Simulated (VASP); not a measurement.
Crystal: GaP.

```
Ga P
1.0
     0.00000    2.72540    2.72540
     2.72540    0.00000    2.72540
     2.72540    2.72540    0.00000
Ga P
1 1
Direct
  0.00000 0.00000 0.00000
  0.25000 0.25000 0.25000
```

Base run:

* Program: VASP 6.6.1
* Functional: PBE
* Potentials or basis: VASP PAW PBE potentials, release 64 (Ga_d, P)
* Cutoff: 500 eV
* k mesh: 8 × 8 × 8
* Occupations: gaussian, width 0.01 eV
* Spin: no spin polarisation

Its results: band gap on the k mesh 1.64 eV (least direct gap 1.82 eV); pressure 2.4 GPa.

Question: The run is repeated on the same cell with these changes: k mesh from 8 × 8 × 8 to 4 × 4 × 4. What comes out?

Answer: Band gap on the k mesh 1.63 eV (least direct gap 1.82 eV); pressure 2.8 GPa.

Caveats: some runs use coarse meshes.

A k mesh can miss the band edges.

Of two timed runs behind this (PBE single point; inputs of 2 atoms), the shorter took 4.9 s of wall time and the longer 14 s, on one MPI rank of Intel Xeon 8481C. The hosts were shared with other jobs, which can slow a run.
